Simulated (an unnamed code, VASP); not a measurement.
# Ca3Zr2N: VASP beside the unnamed code

INCAR

```
SYSTEM = Ca3Zr2N
  ALGO = Normal
  EDIFF = 1E-7
  EDIFFG = -0.01
  ENCUT = 600
  GGA = PE
  IBRION = 2
  ISIF = 3
  ISMEAR = 0
  LASPH = .TRUE.
  LCHARG = .FALSE.
  LREAL = .FALSE.
  LWAVE = .FALSE.
  NELM = 80
  NSW = 100
  PREC = Accurate
  SIGMA = 0.1
```

Contents of KPOINTS:

```
k-points
0
G
  6 6 8
  0 0 0
```

POSCAR

```
Ca3Zr2N
1.0
    6.3687108248      0.0000000000      0.0000000000
    0.0000000000      6.3687108248      0.0000000000
    0.0000000000      0.0000000000      4.6092722999
Ca Zr N
3 2 1
Direct
    0.0000000000      0.0000000000      0.0000000000
    0.0000000000      0.5000000000      0.5000000000
    0.5000000000      0.0000000000      0.5000000000
    0.0000000000      0.0000000000      0.5000000000
    0.5000000000      0.5000000000      0.5000000000
    0.5000000000      0.5000000000      0.0000000000
```

Input for the unnamed code:

```yaml
crystal:
  lattice:
    - [6.3687108248, 0.0, 0.0]
    - [0.0, 6.3687108248, 0.0]
    - [0.0, 0.0, 4.6092722999]
  atoms:
    - { symbol: Ca, position: [0.0, 0.0, 0.0] }
    - { symbol: Ca, position: [0.0, 0.5, 0.5] }
    - { symbol: Ca, position: [0.5, 0.0, 0.5] }
    - { symbol: Zr, position: [0.0, 0.0, 0.5] }
    - { symbol: Zr, position: [0.5, 0.5, 0.5] }
    - { symbol: "N", position: [0.5, 0.5, 0.0] }
basis:
  ecutwfc: 420
kpoints:
  mp_grid: { grid: [6, 6, 8] }
hamiltonian:
  xc: pbe
scf:
  occupations: { method: gaussian, width: 0.1 }
output:
  forces: true
  stress: true
  eigenvalues: true
  write_density: true
  write_potential: true
  elf: true
  volumetric_format: npy
relax:
  adjacent_minimum: "off"
  f_tol: 0.01
  max_steps: 80
  cell: { stress_tol: 0.05 }
```

Alike in both runs: task relaxation of cell and atoms; functional PBE; k mesh 6 × 6 × 8; occupations gaussian, width 0.1 eV; no spin polarisation.

```csv
,VASP,unnamed code
version,VASP 6.6.1,unnamed code
potentials or method,"VASP PAW PBE potentials, release 64 (Ca_sv, Zr_sv, N)","scalar-relativistic, plane waves, PAW"
plane-wave cutoff (eV),600,420
valence electrons in the cell,59,59
```

The unnamed code gave:

* gap on the k mesh at the Fermi level, each at its own relaxed structure (eV): none
* relaxed volume (Å³/atom): 31.36
* relaxed length of the cell vector where the two differ most in proportion (Å): 4.611

Q: Which values does VASP return?

A: gap on the k mesh at the Fermi level, each at its own relaxed structure (eV): none; relaxed volume (Å³/atom): 31.46; relaxed length of the cell vector where the two differ most in proportion (Å): 4.638.

A gap of «none» marks a metal or a gap that the smearing closes.

Cost of the runs:

|  | VASP | unnamed code |
| --- | --- | --- |
| wall time | not given | 34 s |
| run on | 1 core | 1 thread |
| processor | Intel Xeon 8259CL | AMD EPYC 9R45 (Zen 5) |
| launch command | `mpirun -np 1 vasp_std > vasp.out` | `dft run input.yaml --threads 1 --pin off --max-ram 2560MiB --backend cpu --events-out ev --progress --plain --runs-dir out` |

Each run was timed once on a host shared with other jobs, which can slow it. The unnamed code's time covers its whole relaxation, of 4 steps. The unnamed code was a development build. These times show the scale of the cost.
